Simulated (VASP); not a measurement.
# LiCl (R-3m) in VASP: single point with HSE06

Aim: the single point of LiCl with HSE06.

Program: VASP 6.6.1. These are calculated values, not measurements. Logs are shortened: lines on timing, memory, paths and dates and some standing lists are left out, and cuts for length are marked.

## (1) The cell of the first run

The structure is trigonal, space group R-3m (No. 166). The conventional cell has a = 3.723 Å, b = 3.723 Å, c = 8.731 Å, α = 90.00°, β = 90.00°, γ = 120.00°. Within 3.4 Å of Li (site symmetry -3m) lie 6 Cl at 2.60 Å. Within 3.4 Å of Cl (site symmetry -3m) lie 6 Li at 2.60 Å.

## (2) Single point, HSE06 (epitaxial 111 strain +3.0%)

The input, POSCAR:

```
LiCl
1.0
   -0.0748246154      2.5578934892      2.5578934892
    2.5578934892     -0.0748246154      2.5578934892
    2.5578934892      2.5578934892     -0.0748246154
Li Cl
1 1
Direct
    0.0000000000      0.0000000000      0.0000000000
    0.5000000000      0.5000000000      0.5000000000
```

The input, INCAR.step1:

```
PREC     = Accurate       # precision mode
ENCUT    = 520            # plane-wave cutoff, eV
EDIFF    = 1E-5           # SCF threshold, eV
ISMEAR   = 0              # smearing method
SIGMA    = 0.01           # smearing width, eV
LREAL    = False          # projectors in reciprocal space
LASPH    = True           # aspherical terms in the spheres
NELM     = 100            # most SCF steps
ALGO     = Normal         # electronic algorithm
ISIF     = 2              # what is computed and relaxed
LWAVE    = True           # write WAVECAR
NBANDS   = 12             # bands
GGA      = PE             # functional
```

The input, INCAR.step2:

```
PREC     = Accurate       # precision mode
ENCUT    = 520            # plane-wave cutoff, eV
EDIFF    = 1E-6           # SCF threshold, eV
ISMEAR   = 0              # smearing method
SIGMA    = 0.01           # smearing width, eV
LREAL    = False          # projectors in reciprocal space
LASPH    = True           # aspherical terms in the spheres
NELM     = 100            # most SCF steps
ALGO     = Normal         # electronic algorithm
ISIF     = 2              # what is computed and relaxed
LWAVE    = False          # write WAVECAR
LCHARG   = True           # write CHGCAR
GGA      = PE             # functional
LHFCALC  = True           # exact exchange
HFSCREEN = 0.2079         # screening, 1/A
PRECFOCK = Normal       
LELF     = True           # ELF
LVHAR    = True         
NBANDS   = 12             # bands
ISTART   = 1
```

The input, KPOINTS:

```
Automatic mesh
0
Gamma
  6 6 6
```

Potentials or basis: VASP PAW PBE potentials, release 64 (Li_sv, Cl).

Run with:

```
$ cat potpaw_PBE.64/Li_sv/POTCAR potpaw_PBE.64/Cl/POTCAR > POTCAR
$ cp INCAR.step1 INCAR
$ mpirun -np 1 vasp_std > vasp.out
$ cp INCAR.step2 INCAR
$ mpirun -np 1 vasp_std > vasp.out
```

OUTCAR:

```text
PREC = Accurate
   ENCUT = 520
   EDIFF = 1E-6
   ISMEAR = 0
   LREAL = False
   LASPH = True
   NELM = 100
   ISIF = 2
   GGA = PE
   LHFCALC = True
   HFSCREEN = 0.2079
   PRECFOCK = Normal
   ISTART = 1

 ion  position               nearest neighbor table
   1  0.000  0.000  0.000-   2 2.60   2 2.60   2 2.60   2 2.60   2 2.60   2 2.60
   2  0.500  0.500  0.500-   1 2.60   1 2.60   1 2.60   1 2.60   1 2.60   1 2.60

  LATTYP: Found a trigonal (rhomboedric) cell.
 ALAT       =     3.6181814392
 COS(alpha) =     0.4705462397

  Lattice vectors:

 A1 = (  -0.0748246154,   2.5578934892,   2.5578934892)
 A2 = (   2.5578934892,  -0.0748246154,   2.5578934892)
 A3 = (   2.5578934892,   2.5578934892,  -0.0748246154)

Analysis of symmetry for initial positions (statically):
=====================================================================
 Subroutine PRICEL returns:
 Original cell was already a primitive cell.

 Routine SETGRP: Setting up the symmetry group for a
 trigonal (rhombohedral) supercell.

 Subroutine GETGRP returns: Found 12 space group operations
 (whereof 12 operations were pure point group operations)
 out of a pool of 12 trial point group operations.

The static configuration has the point symmetry D_3d.

Analysis of symmetry for dynamics (positions and initial velocities):
=====================================================================
 Subroutine PRICEL returns:
 Original cell was already a primitive cell.

 Routine SETGRP: Setting up the symmetry group for a
 trigonal (rhombohedral) supercell.

 Subroutine GETGRP returns: Found 12 space group operations
 (whereof 12 operations were pure point group operations)
 out of a pool of 12 trial point group operations.

The dynamic configuration has the point symmetry D_3d.

 Subroutine INISYM returns: Found 12 space group operations
 (whereof 12 operations are pure point group operations),
 and found     1 'primitive' translations

----------------------------------------------------------------------------------------

                                     Primitive cell

  volume of cell :      34.9399

  direct lattice vectors                    reciprocal lattice vectors
    -0.074824615  2.557893489  2.557893489    -0.187098778  0.192736799  0.192736799
     2.557893489 -0.074824615  2.557893489     0.192736799 -0.187098778  0.192736799
     2.557893489  2.557893489 -0.074824615     0.192736799  0.192736799 -0.187098778

  length of vectors
[... 94 lines left out ...]
   NUPDOWN=      -1.0000    fix difference up-down
   EMIN   =  10.00;   EMAX   =-10.00  energy-range for DOS
   EFERMI =   0.00;   METHOD = LEGACY
   ISMEAR =     0;   SIGMA  =   0.01  broadening in eV -4-tet -1-fermi 0-gaus
   EFERMI_NEDOS =   21; number of points for ismear=-14 and -15
   IALGO  =     38    algorithm
   IMIX   =      1    mixing-type and parameters
     AMIX     =   0.40;   BMIX     =  1.00
     AMIX_MAG =   1.60;   BMIX_MAG =  1.00
  volume/ion in A,a.u.               =      17.47       117.89
  Fermi-wavevector in a.u.,A,eV,Ry     =   1.078866  2.038761 15.836521  1.163951
  Thomas-Fermi vector in A             =   2.214816
   LORBIT       =      0    0 simple, 1 ext, 2 COOP (PROOUT), +10 PAW based schemes
   GGA     = PE    functional components
   LHFCALC =     T    Hartree Fock is set to
   PRECFOCK=normal    Normal, Fast or Accurate (Low or Medium for compatibility)
   ENCUT4O =  -1.0   cutoff for four orbital integrals eV
   NKREDX  =     1    reduce k-point grid by
   NKREDY  =     1    reduce k-point grid by
   NKREDZ  =     1    reduce k-point grid by
   AEXX    =    0.2500 exact exchange contribution
   HFSCREEN=    0.2079 screening length (either q_TF or 0.3 A-1)
   HFSCREENC=   0.2079 screening length for correlation (either q_TF or 0.3 A-1)
   ENCUTFOCK=  -1.0 apply spherical cutoff to Coloumb kernel
   IVDW    =     0    specifies the selected vdW correction
   LEPSILON=     F    determine dielectric tensor
   LRPA    =     F    only Hartree local field effects (RPA)
 non-spin polarized calculation
 Gauss-broadening in eV      SIGMA  =   0.01
  energy-cutoff  :      520.00
  volume of cell :       34.94
 maximum number of plane-waves:       952
  NGX = 24; NGY = 24; NGZ = 24

 number of electron      10.0000004 magnetization

 Free energy of the ion-electron system (eV)
  ---------------------------------------------------
  ext. energy  EPLUGINS =         0.00000000
  ---------------------------------------------------
  free energy    TOTEN  =        -8.44644247 eV

  energy without entropy =       -8.44644247  energy(sigma->0) =       -8.44644247

 E-fermi :  -0.3585     XC(G=0):  -7.1417

 val. band max:       -0.4697361676   @ k =   0.0000   0.0000   0.0000
 cond. band min:       6.8770979033   @ k =   0.0000   0.0000   0.0000
 fundamental gap:      7.3468340709
 Fermi energy:        -0.3584554819

 k-point     1 :       0.0000    0.0000    0.0000
  band No.  band energies     occupation
      1     -46.9803      2.00000
      2     -15.1688      2.00000
      3      -0.7124      2.00000
      4      -0.7124      2.00000
      5      -0.4697      2.00000
      6       6.8771      0.00000
      7      12.5486      0.00000
      8      12.5486      0.00000
      9      13.3134      0.00000
     10      15.3225      0.00000
     11      15.3225      0.00000
     12      15.4305      0.00000
[... 331 lines left out ...]
 k-point    24 :      -0.3333    0.5000    0.1667
  band No.  band energies     occupation
      1     -46.9768      2.00000
      2     -14.3556      2.00000
      3      -3.1956      2.00000
      4      -2.3075      2.00000
      5      -1.7110      2.00000
      6       9.4124      0.00000
      7      10.1974      0.00000
      8      11.9552      0.00000
      9      12.3840      0.00000
     10      15.7605      0.00000
     11      18.1498      0.00000
     12      19.5091      0.00000

 [... further k-points ...]
[... 5 lines left out ...]
  --------------------------------------------------------------------------------------
  -------------------------------------------------------------------------------------
  Total       -0.3017542     -0.3017542     -0.3017542      0.1490735      0.1490735      0.1490735
  in kB      -13.8369945    -13.8369945    -13.8369945      6.8357940      6.8357940      6.8357940
  external PRESSURE =     -13.8369945 kB  Pullay stress =       0.0000000 kB

 VOLUME and BASIS-vectors are now :
 -----------------------------------------------------------------------------
  energy-cutoff  :      520.00
  volume of cell :       34.94
      direct lattice vectors                 reciprocal lattice vectors
    -0.074824615  2.557893489  2.557893489    -0.187098778  0.192736799  0.192736799
     2.557893489 -0.074824615  2.557893489     0.192736799 -0.187098778  0.192736799
     2.557893489  2.557893489 -0.074824615     0.192736799  0.192736799 -0.187098778

 POSITION                                       TOTAL-FORCE (eV/Angst)
 -----------------------------------------------------------------------------------
      0.00000      0.00000      0.00000         0.000000      0.000000     -0.000000
      2.52048      2.52048      2.52048        -0.000000     -0.000000      0.000000
 -----------------------------------------------------------------------------------
    total drift:                               -0.000000      0.000000     -0.000000

  FREE ENERGIE OF THE ION-ELECTRON SYSTEM (eV)
  ---------------------------------------------------
  free  energy   TOTEN  =        -8.4464424731 eV

  energy  without entropy=       -8.4464424731  energy(sigma->0) =       -8.44644247
```

OUTCAR.step1:

```text
PREC = Accurate
   ENCUT = 520
   EDIFF = 1E-5
   ISMEAR = 0
   LREAL = False
[... 583 lines left out ...]
      0.00000      0.00000      0.00000         0.000000     -0.000000     -0.000000
      2.52048      2.52048      2.52048         0.000000      0.000000      0.000000
 -----------------------------------------------------------------------------------
    total drift:                                0.000000      0.000000      0.000000

  FREE ENERGIE OF THE ION-ELECTRON SYSTEM (eV)
  ---------------------------------------------------
  free  energy   TOTEN  =        -7.3779196352 eV

  energy  without entropy=       -7.3779196352  energy(sigma->0) =       -7.37791964
```

OSZICAR.step1:

```text
N       E                     dE             d eps       ncg     rms          rms(c)
DAV:   1     0.427436550185E+02    0.42744E+02   -0.40865E+03   768   0.764E+02
DAV:   2    -0.475461133586E+01   -0.47498E+02   -0.45283E+02   964   0.144E+02
DAV:   3    -0.738120704062E+01   -0.26266E+01   -0.26195E+01  1036   0.348E+01
DAV:   4    -0.744609181444E+01   -0.64885E-01   -0.64866E-01  1044   0.570E+00
DAV:   5    -0.744677942945E+01   -0.68762E-03   -0.68760E-03  1016   0.557E-01    0.235E+00
DAV:   6    -0.737194611316E+01    0.74833E-01   -0.16448E-01   952   0.187E+00    0.167E+00
DAV:   7    -0.737354832714E+01   -0.16022E-02   -0.51423E-02  1124   0.118E+00    0.922E-01
DAV:   8    -0.737788131265E+01   -0.43330E-02   -0.68696E-03   920   0.572E-01    0.158E-01
DAV:   9    -0.737784526391E+01    0.36049E-04   -0.24207E-04   968   0.107E-01    0.561E-02
DAV:  10    -0.737792092009E+01   -0.75656E-04   -0.13844E-04   908   0.782E-02    0.545E-02
DAV:  11    -0.737791963516E+01    0.12849E-05   -0.15980E-05   864   0.255E-02
   1 F= -.73779196E+01 E0= -.73779196E+01  d E =-.344246E-20
```

Wall time 20 min (1 thread of AMD EPYC 7R13 (Zen 3), shared host); peak memory 0.24 GiB.

Results:

| Item | Value |
| --- | --- |
| Free energy | -8.4464 eV |
| Band gap on the k mesh | 7.35 eV |

Caveat: the cell differs from its parent crystal (epitaxial 111 strain +3.0%); the cutoff is under 1.25 times the usual one of these potentials, so pressure, stress and relaxed cells hold a basis-set (Pulay) error; the PAW data sets were made with another functional, which shifts forces and pressure a little.
